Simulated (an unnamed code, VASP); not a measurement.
**One calculation of Au, two programs**

Contents of INCAR:

```
SYSTEM = Au
PREC = Accurate
ENCUT = 520
EDIFF = 1E-7
ISMEAR = 0
SIGMA = 0.15
LREAL = .FALSE.
LASPH = .TRUE.
NELM = 100
ALGO = Fast
ISIF = 2
LWAVE = .FALSE.
LCHARG = .TRUE.
GGA = PE
LELF = .TRUE.
LVHAR = .TRUE.
NBANDS = 54
```

The input KPOINTS:

```
regular mesh
0
G
  10 10 10
  0 0 0
```

File POSCAR:

```
Au
1.0
   -4.0910000000     -4.0910000000      0.0000000000
    0.0000000000     -4.0910000000      4.0910000000
   -4.0910000000      0.0000000000      4.0910000000
Au
8
Direct
    0.5172844483      0.0000000000      0.0000000000
    0.0000000000      0.0000000000      0.0000000000
    0.5000000000      0.5000000000      0.0000000000
    0.0000000000      0.5000000000      0.0000000000
    0.5000000000      0.0000000000      0.5000000000
    0.0000000000      0.0000000000      0.5000000000
    0.5000000000      0.5000000000      0.5000000000
    0.0000000000      0.5000000000      0.5000000000
```

Input for the unnamed code:

```yaml
crystal:
  lattice:
    - [-4.091, -4.091, 0.0]
    - [0.0, -4.091, 4.091]
    - [-4.091, 0.0, 4.091]
  atoms:
    - { symbol: Au, position: [0.5172844483, 0.0, 0.0] }
    - { symbol: Au, position: [0.0, 0.0, 0.0] }
    - { symbol: Au, position: [0.5, 0.5, 0.0] }
    - { symbol: Au, position: [0.0, 0.5, 0.0] }
    - { symbol: Au, position: [0.5, 0.0, 0.5] }
    - { symbol: Au, position: [0.0, 0.0, 0.5] }
    - { symbol: Au, position: [0.5, 0.5, 0.5] }
    - { symbol: Au, position: [0.0, 0.5, 0.5] }
basis:
  ecutwfc: 420
kpoints:
  mp_grid: { grid: [10, 10, 10] }
hamiltonian:
  xc: pbe
scf:
  occupations: { method: gaussian, width: 0.15 }
output:
  forces: true
  stress: true
  eigenvalues: true
```

Alike in both runs: task single point; functional PBE; k mesh 10 × 10 × 10; occupations gaussian, width 0.15 eV; no spin polarisation.

```csv
,VASP,unnamed code
version,VASP 6.6.1,unnamed code
potentials or method,"VASP PAW PBE potentials, release 64 (Au)","scalar-relativistic, plane waves, PAW"
plane-wave cutoff (eV),520,420
valence electrons in the cell,88,152
```

```csv
,VASP,unnamed code,unnamed code less VASP
gap on the k mesh at the Fermi level (eV),none,none,-
pressure (GPa),7.8,8.1,+0.30
"traceless stress, the component that is largest in VASP (GPa)",0.10,0.10,0.000
rms of the force components (eV/Å),0.209,0.211,+0.0014
```

Atom by atom the forces differ by 0.001 eV/Å (rms over components). A gap of «none» marks a metal or a gap that the smearing closes. VASP's potentials hold 88 valence electrons a cell and the unnamed code's 152, so a difference there can come from the potentials and not from the codes.

Neither program's run includes spin-orbit coupling.

How long it took:

- unnamed code: 59 s of wall time on 2 threads of an Intel Xeon Platinum 8259CL (Skylake/Cascade Lake), started by `dft run input.yaml --threads 2 --pin off --max-ram 5120MiB --backend cpu --events-out ev --progress --plain --runs-dir out`.

Each time is that of a single run on a host shared with other jobs, which can slow it. A time includes anything else that the run computed. The unnamed code was a development build. These times show the scale of the cost.
